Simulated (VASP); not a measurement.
# SiW3 (Fmmm) in VASP: a series of runs, part 2 of 2

VASP 6.6.1. Earlier steps stand in the parts before.

**6. Single point, PBE (strain +0.0300 x Voigt [0, 0, 0, 1, 0, 0])**

Contents of INCAR:

```
SYSTEM = SiW3
PREC = Accurate
ENCUT = 520
EDIFF = 1E-7
ISMEAR = 0
SIGMA = 0.15
LREAL = .FALSE.
LASPH = .TRUE.
NELM = 60
ALGO = Fast
ISIF = 2
LWAVE = .FALSE.
LCHARG = .FALSE.
GGA = PE
NBANDS = 31
```

Contents of KPOINTS:

```
regular mesh
0
G
  14 14 14
  0 0 0
```

Contents of POSCAR:

```
SiW3
1.0
   -2.6037661906      2.6428226835      2.6428226835
    2.6037661906     -2.5647096977      2.5647096977
    2.6037661906      2.5647096977     -2.5647096977
Si W
1 3
Direct
    0.0000000000      0.0000000000      0.0000000000
    0.5000000000      0.5000000000      0.0000000000
    0.5000000000      0.0000000000      0.5000000000
    0.0000000000      0.5000000000      0.5000000000
```

Potentials or basis: VASP PAW PBE potentials, release 64 (Si, W_sv).

Launch:

```sh
$ cat potpaw_PBE.64/Si/POTCAR potpaw_PBE.64/W_sv/POTCAR > POTCAR
$ mpirun -np 1 vasp_std > vasp.out
```

OUTCAR:

```text
SYSTEM = SiW3
   PREC = Accurate
   ENCUT = 520
   EDIFF = 1E-7
   ISMEAR = 0
   LREAL = .FALSE.
   LASPH = .TRUE.
   NELM = 60
   ISIF = 2
   GGA = PE

 ion  position               nearest neighbor table
   1  0.000  0.000  0.000-   4 2.60   4 2.60   2 2.60   3 2.60   3 2.60   2 2.60
   2  0.500  0.500  0.000-   3 2.60   3 2.60   4 2.60   1 2.60   4 2.60   1 2.60
   3  0.500  0.000  0.500-   2 2.60   2 2.60   4 2.60   1 2.60   1 2.60   4 2.60
   4  0.000  0.500  0.500-   1 2.60   1 2.60   3 2.60   2 2.60   2 2.60   3 2.60

  LATTYP: Found a face centered orthorhombic cell.
 ALAT       =     5.2075323812
 B/A-ratio  =     1.3930003589
 C/A-ratio  =     1.4354267658

  Lattice vectors:

 A1 = (   0.0000000000,   5.2075323812,   0.0781129858)
 A2 = (   2.6037661906,   2.6428226835,   2.6428226835)
 A3 = (   2.6037661906,   2.5647096977,  -2.5647096977)

Analysis of symmetry for initial positions (statically):
=====================================================================
 Subroutine PRICEL returns:
 Original cell was already a primitive cell.

 Routine SETGRP: Setting up the symmetry group for a
 face centered orthorhombic supercell.

[... 173 lines left out ...]

 val. band max:        9.1004055286   @ k =   0.5000   0.5000   0.5000
 cond. band min:       9.1007983028   @ k =   0.5000  -0.3571   0.2143
 fundamental gap:      0.0003927742
 Fermi energy:         9.1004614928

 k-point     1 :       0.0000    0.0000    0.0000
  band No.  band energies     occupation
      1     -64.9069      2.00000
      2     -64.7457      2.00000
      3     -64.7391      2.00000
      4     -29.6803      2.00000
      5     -29.6738      2.00000
      6     -29.6640      2.00000
[... 805 lines left out ...]
     30      12.3870      0.00000
     31      13.0735      0.00000

 [... further k-points ...]

------------------------ aborting loop because EDIFF is reached ----------------------------------------

  FORCE on cell =-STRESS in cart. coord.  units (eV):
  Direction    XX          YY          ZZ          XY          YZ          ZX
  --------------------------------------------------------------------------------------
  -------------------------------------------------------------------------------------
  Total        0.1386087      0.1303180      0.1303180      0.0000000      1.2189531      0.0000000
  in kB        3.1458129      2.9576489      2.9576489      0.0000000     27.6649159      0.0000000
  external PRESSURE =       3.0203702 kB  Pullay stress =       0.0000000 kB

 VOLUME and BASIS-vectors are now :
 -----------------------------------------------------------------------------
  energy-cutoff  :      520.00
  volume of cell :       70.59
      direct lattice vectors                 reciprocal lattice vectors
    -2.603766191  2.642822683  2.642822683     0.000000000  0.189191656  0.189191656
     2.603766191 -2.564709698  2.564709698     0.192029531 -0.002881091  0.192072747
     2.603766191  2.564709698 -2.564709698     0.192029531  0.192072747 -0.002881091

 POSITION                                       TOTAL-FORCE (eV/Angst)
 -----------------------------------------------------------------------------------
      0.00000      0.00000      0.00000         0.000000     -0.000000     -0.000000
      0.00000      0.03906      2.60377         0.000000     -0.000000      0.000000
      0.00000      2.60377      0.03906         0.000000      0.000000      0.000000
      2.60377      0.00000      0.00000        -0.000000     -0.000000     -0.000000
 -----------------------------------------------------------------------------------
    total drift:                                0.000000      0.000000     -0.000000

  FREE ENERGIE OF THE ION-ELECTRON SYSTEM (eV)
  ---------------------------------------------------
  free  energy   TOTEN  =       -38.9299595881 eV

  energy  without entropy=      -38.8744225640  energy(sigma->0) =      -38.90219108
```

OSZICAR:

```text
N       E                     dE             d eps       ncg     rms          rms(c)
DAV:   1     0.535669635554E+03    0.53567E+03   -0.26911E+04 26616   0.162E+03
DAV:   2    -0.160183639715E+02   -0.55169E+03   -0.53488E+03 28505   0.502E+02
DAV:   3    -0.402116788086E+02   -0.24193E+02   -0.22762E+02 32733   0.102E+02
DAV:   4    -0.407530242994E+02   -0.54135E+00   -0.53526E+00 29891   0.149E+01
DAV:   5    -0.407628833017E+02   -0.98590E-02   -0.98535E-02 31065   0.212E+00    0.301E+01
RMM:   6    -0.390577561508E+02    0.17051E+01   -0.40434E+00 28414   0.105E+01    0.120E+01
RMM:   7    -0.389393911284E+02    0.11837E+00   -0.17197E+00 32478   0.627E+00    0.144E+00
RMM:   8    -0.389280898840E+02    0.11301E-01   -0.17020E-01 33225   0.215E+00    0.114E+00
RMM:   9    -0.389311803324E+02   -0.30904E-02   -0.54590E-02 37284   0.108E+00    0.447E-01
RMM:  10    -0.389301548635E+02    0.10255E-02   -0.74762E-03 35622   0.538E-01    0.349E-01
RMM:  11    -0.389299160550E+02    0.23881E-03   -0.17665E-03 33461   0.291E-01    0.751E-02
RMM:  12    -0.389300107352E+02   -0.94680E-04   -0.73781E-04 33807   0.169E-01    0.132E-01
RMM:  13    -0.389299510720E+02    0.59663E-04   -0.31016E-04 32239   0.124E-01    0.185E-02
RMM:  14    -0.389299603646E+02   -0.92925E-05   -0.94228E-05 35955   0.594E-02    0.158E-02
RMM:  15    -0.389299601249E+02    0.23968E-06   -0.25704E-05 31803   0.335E-02    0.149E-02
RMM:  16    -0.389299593973E+02    0.72760E-06   -0.41579E-06 34338   0.146E-02    0.198E-03
RMM:  17    -0.389299595774E+02   -0.18009E-06   -0.11997E-06 34784   0.762E-03    0.963E-04
RMM:  18    -0.389299595881E+02   -0.10679E-07   -0.87494E-08 19947   0.209E-03
   1 F= -.38929960E+02 E0= -.38902191E+02  d E =-.555370E-01
```

stdout:

```text
POSCAR found type information on POSCAR SiW
 POSCAR found :  2 types and       4 ions
 scaLAPACK will be used
 LDA part: xc-table for (Slater+PW92), standard interpolation
 POSCAR, INCAR and KPOINTS ok, starting setup
 FFT: planning ... GRIDC
 FFT: planning ... GRID_SOFT
 FFT: planning ... GRID
[... 32 lines left out ...]
WARNING in EDDRMM: call to ZHEGV failed, returncode =   6  3     30
WARNING in EDDRMM: call to ZHEGV failed, returncode =   6  3     27
WARNING in EDDRMM: call to ZHEGV failed, returncode =   8  4     30
WARNING in EDDRMM: call to ZHEGV failed, returncode =   8  4     30
 num prob WARNING in EDDRMM: call to ZHEGV failed, returncode =   6  3     29
WARNING in EDDRMM: call to ZHEGV failed, returncode =   8  4     27
WARNING in EDDRMM: call to ZHEGV failed, returncode =   6  3     28
WARNING in EDDRMM: call to ZHEGV failed, returncode =   8  4     29
WARNING in EDDRMM: call to ZHEGV failed, returncode =   8  4     28
WARNING in EDDRMM: call to ZHEGV failed, returncode =   8  4     29
```

Run time: 8.6 min. Hardware: 1 thread of Intel Xeon 6975P-C (Granite Rapids), shared host; peak memory 0.77 GiB.

What came out:

- Free energy: -38.9300 eV
- Pressure: 0.3 GPa
- Band gap on the k mesh: zero (bands 23 and 24 overlap by 1.72 eV)

Stress tensor (GPa, compression positive):
```
0.31 0.00 0.00
0.00 0.30 2.77
0.00 2.77 0.30
```

Caveat: the cell differs from its parent crystal (strain +0.0300 x Voigt [0, 0, 0, 1, 0, 0]); spin-orbit coupling is left out, which moves the levels of the heavy elements.

**7. The runs side by side**

| cell | further INCAR settings | gap on the mesh (eV) | pressure (GPa) |
| --- | --- | --- | --- |
| a = 4.563, b = 4.457, c = 4.457 Å, angles 108.5, 109.5, 109.5°, 4 atoms | ALGO = Fast; EDIFF = 1e-06; NBANDS = 31 | none | 0.3 |
| a = 4.548, b = 4.472, c = 4.472 Å, angles 108.8, 109.5, 109.5°, 4 atoms | ALGO = Fast; EDIFF = 1e-06; NBANDS = 31 | none | 0.3 |
| a = 4.532, b = 4.487, c = 4.487 Å, angles 109.1, 109.5, 109.5°, 4 atoms | ALGO = Fast; EDIFF = 1e-07; NBANDS = 31 | none | 0.3 |
| a = 4.450, b = 4.570, c = 4.570 Å, angles 110.5, 109.5, 109.5°, 4 atoms | ALGO = Fast; EDIFF = 1e-06; NBANDS = 31 | none | 0.3 |
| a = 4.555, b = 4.465, c = 4.465 Å, angles 108.7, 109.5, 109.5°, 4 atoms | ALGO = Fast; EDIFF = 1e-07; NBANDS = 31 | none | 0.3 |

Alike in all rows: task single point; level PBE; potentials or basis VASP PAW PBE potentials, release 64 (Si, W_sv); no spin polarisation; k mesh 14 × 14 × 14; cutoff (eV) 520; smearing gaussian 0.15 eV.

Caveats: spin-orbit coupling is left out, which moves the levels of the heavy elements.

Absolute energies hang on the potentials; compare differences alone.
